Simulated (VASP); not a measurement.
# SiH10C20F4 in VASP: notebook

SiH10C20F4 is run at these levels: PBEsol; tasks: single point.

Everything below comes from runs of VASP 6.6.1. Logs are shortened: lines on timing, memory, paths and dates and some standing lists are left out, and cuts for length are marked.

### Step 1. The cell of the first run

The cell holds a slab with vacuum, 35 atoms: a = 5.049 Å, b = 5.049 Å, c = 16.836 Å, α = 90.00°, β = 90.00°, γ = 90.00°.

### Step 2. Single point, PBEsol

INCAR reads:

```
ALGO = Normal
EDIFF = 1E-6
ENCUT = 520
GGA = PS
GGA_COMPAT = F
ISIF = 2
ISMEAR = -1
LASPH = T
LCHARG = F
LREAL = Auto
LWAVE = F
NBANDS = 84
NELM = 120
NELMDL = -8
PREC = Accurate
SIGMA = 0.05
```

KPOINTS reads:

```
k-points
0
Gamma
  2 2 1
```

POSCAR reads:

```
SiH10C20F4
1.0
    5.0487420000      0.0000000000      0.0000000000
    0.0000000000      5.0487420000      0.0000000000
    0.0000000000      0.0000000000     16.8355610000
H C Si F
10 20 1 4
Direct
    0.4277867635      0.0000000000      0.0593980801
    0.0722132365      0.0000000000      0.0593980801
    0.9277869616      0.0000000000      0.0593980801
    0.5722132365      0.0000000000      0.0593980801
    0.4277867635      0.5000000000      0.0593980801
    0.0722132365      0.5000000000      0.0593980801
    0.9277869616      0.5000000000      0.0593980801
    0.5722132365      0.5000000000      0.0593980801
    0.2560356620      0.4737399931      0.3618187122
    0.7474980896      0.4947323511      0.3616206790
    0.2500000990      0.0000000000      0.0970980415
    0.7500000990      0.0000000000      0.0970980415
    0.2500000990      0.5000000000      0.0970980415
    0.7500000990      0.5000000000      0.0970980415
    0.2500000990      0.2500000990      0.1501108279
    0.7500000990      0.2500000990      0.1501108279
    0.2500000990      0.7500000990      0.1501108279
    0.7500000990      0.7500000990      0.1501108279
   -0.0004714046      0.2486169822      0.2007350988
    0.5006253043      0.2541738120      0.1984851589
   -0.0006546185      0.7485157689      0.2072685906
    0.4995929679      0.7521412265      0.2061077739
   -0.0007518705      0.0074468056      0.2593396799
    0.5019497926      0.0165173820      0.2538476146
   -0.0006744254      0.4862328081      0.2574957853
    0.4972050463      0.4922723324      0.2575610044
    0.2569447993      0.0859620080      0.3018829013
    0.7450384670      0.1005597038      0.3008644618
    0.2498085662      0.4012857064      0.2989233326
    0.7476900186      0.4129803028      0.3007221440
    0.3047040233      0.1397560026      0.4176785080
    0.3539657998     -0.2403915668      0.3557301120
    0.0052252621      0.0919228988      0.4459130290
    0.4900028562     -0.0337143391      0.4748488631
    0.3233498563      0.3407226988      0.4974591580
```

Potentials or basis: VASP PAW PBE potentials, release 64 (H, C, Si, F).

Command:

```bash
> cat potpaw_PBE.64/H/POTCAR potpaw_PBE.64/C/POTCAR potpaw_PBE.64/Si/POTCAR potpaw_PBE.64/F/POTCAR > POTCAR
> mpirun -np 1 vasp_std > vasp.out
```

OUTCAR:

```text
EDIFF = 1E-6
   ENCUT = 520
   GGA = PS
   ISIF = 2
   ISMEAR = -1
   LASPH = T
   LREAL = Auto
   NELM = 120
   NELMDL = -8
   PREC = Accurate

 ion  position               nearest neighbor table
   1  0.428  0.000  0.059-   4 0.73  11 1.10
   2  0.072  0.000  0.059-   3 0.73  11 1.10
   3  0.928  0.000  0.059-   2 0.73  12 1.10
   4  0.572  0.000  0.059-   1 0.73  12 1.10
   5  0.428  0.500  0.059-   8 0.73  13 1.10
   6  0.072  0.500  0.059-   7 0.73  13 1.10
   7  0.928  0.500  0.059-   6 0.73  14 1.10
   8  0.572  0.500  0.059-   5 0.73  14 1.10
   9  0.256  0.474  0.362-  29 1.12  31 1.95
  10  0.747  0.495  0.362-  30 1.11
  11  0.250  0.000  0.097-   1 1.10   2 1.10  17 1.55  15 1.55
  12  0.750  0.000  0.097-   4 1.10   3 1.10  18 1.55  16 1.55
  13  0.250  0.500  0.097-   5 1.10   6 1.10  15 1.55  17 1.55
  14  0.750  0.500  0.097-   8 1.10   7 1.10  16 1.55  18 1.55
  15  0.250  0.250  0.150-  20 1.50  19 1.52  13 1.55  11 1.55
  16  0.750  0.250  0.150-  20 1.50  19 1.52  14 1.55  12 1.55
[... 8 lines left out ...]
  25  0.999  0.486  0.257-  29 1.51  30 1.51  19 1.53  21 1.57
  26  0.497  0.492  0.258-  29 1.50  30 1.51  20 1.56  22 1.57
  27  0.257  0.086  0.302-  24 1.52  23 1.54  29 1.59  32 1.94  31 1.98
  28  0.745  0.101  0.301-  24 1.52  23 1.54  30 1.58
  29  0.250  0.401  0.299-   9 1.12  26 1.50  25 1.51  27 1.59  31 2.41
  30  0.748  0.413  0.301-  10 1.11  25 1.51  26 1.51  28 1.58
  31  0.305  0.140  0.418-  34 1.60  33 1.60  35 1.69   9 1.95  27 1.98  32 2.20  29 2.41
  32  0.354  0.760  0.356-  27 1.94  31 2.20
  33  0.005  0.092  0.446-  31 1.60
  34  0.490  0.966  0.475-  31 1.60
  35  0.323  0.341  0.497-  31 1.69

  LATTYP: Found a simple tetragonal cell.
 ALAT       =     5.0487420000
 C/A-ratio  =     3.3346051353

  Lattice vectors:

 A1 = (   5.0487420000,   0.0000000000,   0.0000000000)
 A2 = (   0.0000000000,   5.0487420000,   0.0000000000)
 A3 = (   0.0000000000,   0.0000000000,  16.8355610000)

Analysis of symmetry for initial positions (statically):
=====================================================================
 Subroutine PRICEL returns:
 Original cell was already a primitive cell.

 Routine SETGRP: Setting up the symmetry group for a
 simple tetragonal supercell.

 Subroutine GETGRP returns: Found  1 space group operations
 (whereof  1 operations were pure point group operations)
 out of a pool of 16 trial point group operations.

The static configuration has the point symmetry C_1 .

Analysis of symmetry for dynamics (positions and initial velocities):
=====================================================================
 Subroutine PRICEL returns:
 Original cell was already a primitive cell.

 Routine SETGRP: Setting up the symmetry group for a
 simple tetragonal supercell.

 Subroutine GETGRP returns: Found  1 space group operations
 (whereof  1 operations were pure point group operations)
 out of a pool of 16 trial point group operations.

The dynamic configuration has the point symmetry C_1 .

 Subroutine INISYM returns: Found  1 space group operations
 (whereof  1 operations are pure point group operations),
 and found     1 'primitive' translations

----------------------------------------------------------------------------------------

                                     Primitive cell

  volume of cell :     429.1350

  direct lattice vectors                    reciprocal lattice vectors
     5.048742000  0.000000000  0.000000000     0.198069143  0.000000000  0.000000000
     0.000000000  5.048742000  0.000000000     0.000000000  0.198069143  0.000000000
     0.000000000  0.000000000 16.835561000     0.000000000  0.000000000  0.059398080

  length of vectors
     5.048742000  5.048742000 16.835561000     0.198069143  0.198069143  0.059398080

  position of ions in fractional coordinates (direct lattice)
     0.427786764  0.000000000  0.059398080
     0.072213236  0.000000000  0.059398080
     0.927786962  0.000000000  0.059398080
     0.572213236  0.000000000  0.059398080
     0.427786764  0.500000000  0.059398080
     0.072213236  0.500000000  0.059398080
[... 27 lines left out ...]
     0.490002856  0.966285661  0.474848863
     0.323349856  0.340722699  0.497459158

  ion indices of the primitive-cell ions
   primitive index   ion index
                 1           1
                 2           2
                 3           3
                 4           4
                 5           5
                 6           6
[... 27 lines left out ...]
                34          34
                35          35

----------------------------------------------------------------------------------------

 KPOINTS: k-points

Automatic generation of k-mesh.
 Grid dimensions read from file:
 generate k-points for:    2    2    1

 Generating k-lattice:

  Cartesian coordinates                     Fractional coordinates (reciprocal lattice)
     0.099034571  0.000000000  0.000000000     0.500000000  0.000000000  0.000000000
     0.000000000  0.099034571  0.000000000     0.000000000  0.500000000  0.000000000
     0.000000000  0.000000000  0.059398080     0.000000000  0.000000000  1.000000000

  Length of vectors
     0.099034571  0.099034571  0.059398080

  Shift w.r.t. Gamma in fractional coordinates (k-lattice)
     0.000000000  0.000000000  0.000000000

 Subroutine IBZKPT returns following result:
 ===========================================

 Found      4 irreducible k-points:

 Following reciprocal coordinates:
            Coordinates               Weight
  0.000000  0.000000  0.000000      1.000000
  0.500000  0.000000  0.000000      1.000000
  0.000000  0.500000  0.000000      1.000000
  0.500000  0.500000  0.000000      1.000000
   k-points           NKPTS =      4   k-points in BZ     NKDIM =      4   number of bands    NBANDS=     84
   number of dos      NEDOS =    301   number of ions     NIONS =     35
   total plane-waves  NPLWV = 201600
   dimension x,y,z NGX =    40 NGY =   40 NGZ =  126
   dimension x,y,z NGXF=    80 NGYF=   80 NGZF=  252
   ions per type =              10  20   1   4
   NGX,Y,Z   is equivalent  to a cutoff of  13.17, 13.17, 12.44 a.u.
   NGXF,Y,Z  is equivalent  to a cutoff of  26.34, 26.34, 24.88 a.u.
 SYSTEM =  unknown system
   PREC   = accura    normal or accurate (medium, high low for compatibility)
   ISTART =      0    job   : 0-new  1-cont  2-samecut
   ICHARG =      2    charge: 1-file 2-atom 10-const
   ISPIN  =      1    spin polarized calculation?
   LNONCOLLINEAR =      F non collinear calculations
   LSORBIT =      F    spin-orbit coupling
   LASPH  =      T    aspherical Exc in radial PAW
   ENCUT  =  520.0 eV  38.22 Ry    6.18 a.u.   9.39  9.39 31.30*2*pi/ulx,y,z
   NELM   =    120;   NELMIN=  2; NELMDL= -8     # of ELM steps
   EDIFF  = 0.1E-05   stopping-criterion for ELM
   LREAL  =      T    real-space projection
   EDIFFG = 0.1E-04   stopping-criterion for IOM
   NSW    =      0    number of steps for IOM
   IBRION =     -1    ionic relax: 0-MD 1-quasi-New 2-CG
   NFREE  =      0    steps in history (QN), initial steepest desc. (CG)
   ISIF   =      2    stress and relaxation
   ISYM   =      2    0-nonsym 1-usesym 2-fastsym
   POTIM  = 0.5000    time-step for ionic-motion
   TEBEG  =    0.0;   TEEND  =   0.0 temperature during run
   PSTRESS=    0.0 pullay stress
   NELECT =     122.0000    total number of electrons
   NUPDOWN=      -1.0000    fix difference up-down
   EMIN   =  10.00;   EMAX   =-10.00  energy-range for DOS
   EFERMI =   0.00;   METHOD = LEGACY
   ISMEAR =    -1;   SIGMA  =   0.05  broadening in eV -4-tet -1-fermi 0-gaus
   EFERMI_NEDOS =   21; number of points for ismear=-14 and -15
   IALGO  =     38    algorithm
   IMIX   =      4    mixing-type and parameters
     AMIX     =   0.40;   BMIX     =  1.00
     AMIX_MAG =   1.60;   BMIX_MAG =  1.00
  volume/ion in A,a.u.               =      12.26        82.74
  Fermi-wavevector in a.u.,A,eV,Ry     =   1.076457  2.034209 15.765890  1.158760
  Thomas-Fermi vector in A             =   2.212342
   LORBIT       =      0    0 simple, 1 ext, 2 COOP (PROOUT), +10 PAW based schemes
   GGA     = PS    functional components
   LHFCALC =     F    Hartree Fock is set to
   AEXX    =    0.0000 exact exchange contribution
   IVDW    =     0    specifies the selected vdW correction
   LEPSILON=     F    determine dielectric tensor
   LRPA    =     F    only Hartree local field effects (RPA)
 non-spin polarized calculation
  energy-cutoff  :      520.00
  volume of cell :      429.14
 maximum number of plane-waves:     11574
 NGX is ok and might be reduce to    40
   NGX = 19   NGY = 19   NGZ = 63

 number of electron     122.0000016 magnetization

 Free energy of the ion-electron system (eV)
  ---------------------------------------------------
  ext. energy  EPLUGINS =         0.00000000
  ---------------------------------------------------
  free energy    TOTEN  =      -231.28624780 eV

  energy without entropy =     -231.21311119  energy(sigma->0) =     -231.24967949

 E-fermi :  -0.1472     XC(G=0):  -6.2728

 val. band max:       -0.2140695557   @ k =   0.0000   0.0000   0.0000
 cond. band min:      -0.1266653117   @ k =   0.0000   0.5000   0.0000
 fundamental gap:      0.0874042440
 Fermi energy:        -0.1472237786

 k-point     1 :       0.0000    0.0000    0.0000
  band No.  band energies     occupation
      1     -23.5902      2.00000
      2     -22.6086      2.00000
      3     -22.2861      2.00000
      4     -21.3501      2.00000
      5     -21.2444      2.00000
      6     -19.0780      2.00000
[... 65 lines left out ...]
     72       5.7199      0.00000
     73       5.9091      0.00000

 k-point     2 :       0.5000    0.0000    0.0000
  band No.  band energies     occupation
      1     -23.5341      2.00000
      2     -22.6764      2.00000
      3     -22.2522      2.00000
      4     -21.3207      2.00000
      5     -20.2376      2.00000
      6     -20.1303      2.00000
[... 65 lines left out ...]
     72       5.9131      0.00000
     73       6.4633      0.00000

 k-point     3 :       0.0000    0.5000    0.0000
  band No.  band energies     occupation
      1     -23.5724      2.00000
      2     -22.5863      2.00000
      3     -22.2320      2.00000
      4     -21.3382      2.00000
      5     -20.7988      2.00000
      6     -19.5476      2.00000
[... 65 lines left out ...]
     72       6.5233      0.00000
     73       6.5749      0.00000

 k-point     4 :       0.5000    0.5000    0.0000
  band No.  band energies     occupation
      1     -23.5180      2.00000
      2     -22.6571      2.00000
      3     -22.2326      2.00000
      4     -21.3211      2.00000
      5     -19.6845      2.00000
      6     -19.6430      2.00000
[... 65 lines left out ...]
     72       6.7944      0.00000
     73       7.0335      0.00000
 [bands above 73 left out]

------------------------ aborting loop because EDIFF is reached ----------------------------------------

  FORCE on cell =-STRESS in cart. coord.  units (eV):
  Direction    XX          YY          ZZ          XY          YZ          ZX
  --------------------------------------------------------------------------------------
  -------------------------------------------------------------------------------------
  Total       71.2902551      7.6994710     -2.3407997     -0.0773175     -0.3741863     -0.4620785
  in kB      266.1624603     28.7460066     -8.7393852     -0.2886651     -1.3970262     -1.7251721
  external PRESSURE =      95.3896939 kB  Pullay stress =       0.0000000 kB

 VOLUME and BASIS-vectors are now :
 -----------------------------------------------------------------------------
  energy-cutoff  :      520.00
  volume of cell :      429.14
      direct lattice vectors                 reciprocal lattice vectors
     5.048742000  0.000000000  0.000000000     0.198069143  0.000000000  0.000000000
     0.000000000  5.048742000  0.000000000     0.000000000  0.198069143  0.000000000
     0.000000000  0.000000000 16.835561000     0.000000000  0.000000000  0.059398080

 POSITION                                       TOTAL-FORCE (eV/Angst)
 -----------------------------------------------------------------------------------
      2.15978      0.00000      1.00000        -8.732445     -0.053935     -0.149561
      0.36459      0.00000      1.00000         8.779025     -0.036092     -0.152110
      4.68416      0.00000      1.00000        -8.773913     -0.050764     -0.159634
      2.88896      0.00000      1.00000         8.739881     -0.034862     -0.139113
      2.15978      2.52437      1.00000        -8.747757      0.017512     -0.098341
      0.36459      2.52437      1.00000         8.787570      0.057703     -0.155814
[... 27 lines left out ...]
      2.47390      4.87853      7.99435         1.249844     -1.626248     -1.011564
      1.63251      1.72022      8.37500         0.202081      2.466371     -1.938444
 -----------------------------------------------------------------------------------
    total drift:                               -0.007940     -0.010483     -0.032972

  FREE ENERGIE OF THE ION-ELECTRON SYSTEM (eV)
  ---------------------------------------------------
  free  energy   TOTEN  =      -231.2862478008 eV

  energy  without entropy=     -231.2131111860  energy(sigma->0) =     -231.24967949
```

Run time: 7.5 min. Hardware: 1 thread of AMD EPYC 7R43 (Zen 3), shared host; peak memory 0.45 GiB.

What came out:

```
Free energy            : -231.2862 eV
Largest force          : 8.804 eV/Å
Band gap on the k mesh : 0.09 eV (least direct gap 0.09 eV)
```

Forces on the atoms (eV/Å):
```
H   -8.732 -0.054 -0.150
H    8.779 -0.036 -0.152
H   -8.774 -0.051 -0.160
H    8.740 -0.035 -0.139
H   -8.748  0.018 -0.098
H    8.788  0.058 -0.156
H   -8.802  0.063 -0.149
H    8.775  0.011 -0.097
H   -0.249  0.519  0.332
H    0.004  0.084  0.159
C   -0.120 -0.134  1.617
C    0.117 -0.161  1.618
C   -0.267  0.133  1.624
C    0.272  0.182  1.530
C   -0.025 -0.203 -2.748
C    0.123  0.030 -2.843
C   -0.018  0.127  0.048
C   -0.059 -0.070 -0.031
C   -0.235  0.315 -0.912
C    0.115  0.251 -0.849
C   -0.112 -0.006  0.432
C    0.074 -0.048  0.339
C    0.076  0.070  0.885
C    0.309  0.236  0.448
C    0.017 -0.550 -1.437
C    0.391 -1.389 -2.342
C   -0.335  1.989 -0.651
C    0.410 -0.258 -2.053
C   -0.196 -0.262  0.900
C   -0.111  0.308  2.646
Si  -0.575 -2.060  4.504
F    0.173  0.812  2.244
F   -1.255 -0.728 -1.410
F    1.250 -1.626 -1.012
F    0.202  2.466 -1.938
```

Caveat: the k points lie up to 0.62 Å⁻¹ apart; there is no dipole correction, which matters where the two faces differ; the PAW data sets were made with another functional, which shifts forces and pressure a little.

### Step 3. Single point, PBEsol

INCAR reads:

```
  PREC = Accurate
  ENCUT = 520
  EDIFF = 1E-6
  ISMEAR = -1
  SIGMA = 0.05
  LREAL = Auto
  LASPH = T
  NELM = 120
  ALGO = Normal
  ISIF = 2
  LWAVE = F
  LCHARG = F
  GGA = PS
  NBANDS = 84
  GGA_COMPAT = F
  NELMDL = -8
```

KPOINTS reads:

```
Automatic mesh
0
Gamma
  2 2 1
```

POSCAR reads:

```
SiH10C20F4
1.0
    5.0487420000      0.0000000000      0.0000000000
    0.0000000000      5.0487420000      0.0000000000
    0.0000000000      0.0000000000     16.8355610000
H C Si F
10 20 1 4
Direct
    0.4277869616      0.0000000000      0.0593980801
    0.0722132365      0.0000000000      0.0593980801
    0.9277869616      0.0000000000      0.0593980801
    0.5722132365      0.0000000000      0.0593980801
    0.4277869616      0.5000000000      0.0593980801
    0.0722132365      0.5000000000      0.0593980801
    0.9277869616      0.5000000000      0.0593980801
    0.5722132365      0.5000000000      0.0593980801
    0.2500000990      0.4791181645      0.3466211194
    0.7500000990      0.4791181645      0.3466211194
    0.2500000990      0.0000000000      0.0970980415
    0.7500000990      0.0000000000      0.0970980415
    0.2500000990      0.5000000000      0.0970980415
    0.7500000990      0.5000000000      0.0970980415
    0.2500000990      0.2500000990      0.1501108279
    0.7500000990      0.2500000990      0.1501108279
    0.2500000990      0.7500000990      0.1501108279
    0.7500000990      0.7500000990      0.1501108279
    0.0000000000      0.2500000990      0.2031236144
    0.5000000000      0.2500000990      0.2031236144
    0.0000000000      0.7500000990      0.2031236144
    0.5000000000      0.7500000990      0.2031236144
    0.0000000000      0.0000000000      0.2561364008
    0.5000000000      0.0000000000      0.2561364008
    0.0000000000      0.5000000000      0.2561364008
    0.5000000000      0.5000000000      0.2561364008
    0.2500000990      0.0969069127      0.3067732640
    0.7500000990      0.0969069127      0.3067732640
    0.2500000990      0.4030930873      0.2853899552
    0.7500000990      0.4030930873      0.2853899552
    0.2500000990      0.2500000990      0.4101770651
    0.4166667657     -0.3149523188      0.3282077146
   -0.0392452219      0.2170043547      0.4529127957
    0.4232484052      0.0160416199      0.4529127957
    0.2500000990      0.2500000990      0.5147176860
```

Potentials or basis: VASP PAW PBE potentials, release 64 (H, C, Si, F).

Command:

```bash
> cat potpaw_PBE.64/H/POTCAR potpaw_PBE.64/C/POTCAR potpaw_PBE.64/Si/POTCAR potpaw_PBE.64/F/POTCAR > POTCAR
> mpirun -np 1 vasp_std > vasp.out
```

Wall time 8.7 min (1 thread of AMD EPYC 7R43 (Zen 3), shared host); peak memory 0.45 GiB.

It converged, with:

```yaml
Free_energy: -218.6672 eV
Largest_force: 10.885 eV/Å
Band_gap_on_the_k_mesh: 0.01 eV
```

Forces on the atoms (eV/Å):
```
H   -8.712 -0.027 -0.176
H    8.672 -0.077 -0.246
H   -8.661 -0.041 -0.233
H    8.679 -0.012 -0.155
H   -8.746  0.024 -0.131
H    8.730  0.022 -0.162
H   -8.748  0.032 -0.157
H    8.748  0.007 -0.124
H   -0.934  1.297  3.959
H    0.124  0.372  0.929
C   -0.097  0.075  1.708
C    0.177  0.084  1.771
C   -0.019 -0.082  1.700
C    0.053 -0.061  1.601
C    0.132 -0.649 -2.311
C   -0.150 -0.180 -2.159
C    0.090  0.134 -1.157
C   -0.103  0.111 -1.250
C    0.429 -1.357 -4.290
C    0.566 -2.156 -5.851
C   -0.059  0.265  1.600
C    0.236  0.414  0.256
C   -0.173  2.574  1.978
C    0.373  3.178  1.731
C    0.285 -1.435 -4.723
C    0.330 -2.654 -6.073
C   -0.513 -0.778 -2.697
C   -0.050 -1.145 -4.955
C   -2.732 -3.194  2.047
C    0.578  0.649  9.548
Si  -0.865 -5.356  4.328
F    1.508  8.004  7.221
F   -5.277 -0.232 -4.841
F    3.799 -3.655 -3.797
F    2.327  5.848  5.114
```

Levels at points of the mesh, in eV from the valence-band top:
```
           k point  band 59  band 60  band 61  band 62  band 63  band 64
(0.00, 0.00, 0.00)    -0.43    -0.08     0.00     0.01     1.56     2.91
(0.50, 0.00, 0.00)    -0.75    -0.43    -0.06     0.25     1.38     3.81
(0.00, 0.50, 0.00)    -0.26    -0.21    -0.10     0.03     1.72     3.29
(0.50, 0.50, 0.00)    -0.72    -0.43    -0.21     0.33     1.51     3.65
```

Caveat: the k points lie up to 0.62 Å⁻¹ apart; the smearing spreads over this small gap; there is no dipole correction, which matters where the two faces differ; the PAW data sets were made with another functional, which shifts forces and pressure a little.
